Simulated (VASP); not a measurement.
Slab: TePtS, a slab with vacuum.

```
Pt S Te
1.0
     3.86194    0.00000    0.00000
    -1.93097    3.34454    0.00000
     0.00000    0.00000   30.57570
Pt S Te
1 1 1
Direct
  0.33333 0.66667 0.29409
  0.66667 0.33333 0.33768
  0.66667 0.33333 0.25128
```

Base run:

| Item | Value |
| --- | --- |
| Program | VASP 6.6.1 |
| Functional | PBE |
| Potentials or basis | VASP PAW PBE potentials, release 64 (Pt, S, Te) |
| Cutoff | 520 eV |
| k mesh | 6 × 6 × 1 |
| Occupations | gaussian, width 0.01 eV |
| Spin | no spin polarisation |

Its results: band gap on the k mesh 0.28 eV, indirect (least direct gap 0.53 eV); largest force 0.322 eV/Å.

Q: After a change of settings the same cell gave: band gap on the k mesh 0.43 eV, indirect (least direct gap 0.71 eV); largest force 0.027 eV/Å. Which change was it?
A. k mesh from 6 × 6 × 1 to 12 × 12 × 1
B. functional from PBE to r2SCAN
C. further incar settings from ALGO = Normal; EDIFF = 1e-06; NBANDS = 18 to ALGO = Normal; EDIFF = 1e-07; NBANDS = 18
D. functional from PBE to HSE06; further incar settings from ALGO = Normal; EDIFF = 1e-06; NBANDS = 18 to ALGO = Normal; EDIFF = 1e-07; NBANDS = 18

A: B.

r2SCAN gives the wider gap, since meta-GGAs in the generalised Kohn-Sham scheme recover part of the derivative discontinuity.

Caveats: spin-orbit coupling is left out, which moves the levels of the heavy elements; the PAW data sets were made with another functional, which shifts forces and pressure a little (some runs).

Wall-clock times with 3 atoms in the input: PBE single point (3 runs), 60 s to 4.6 min each on one MPI rank of AMD EPYC 9R45 (Zen 5); HSE06 single point, 3.8 min on one NVIDIA H100 GPU, with one MPI rank of AMD EPYC 7R13 (Zen 3); r2SCAN single point, 6.3 min on one MPI rank of AMD EPYC 9R45 (Zen 5). Launch command: `mpirun -np 1 vasp_std > vasp.out`. Each time covers all that its run computed. The hosts and some GPUs were shared, so the times are rough.
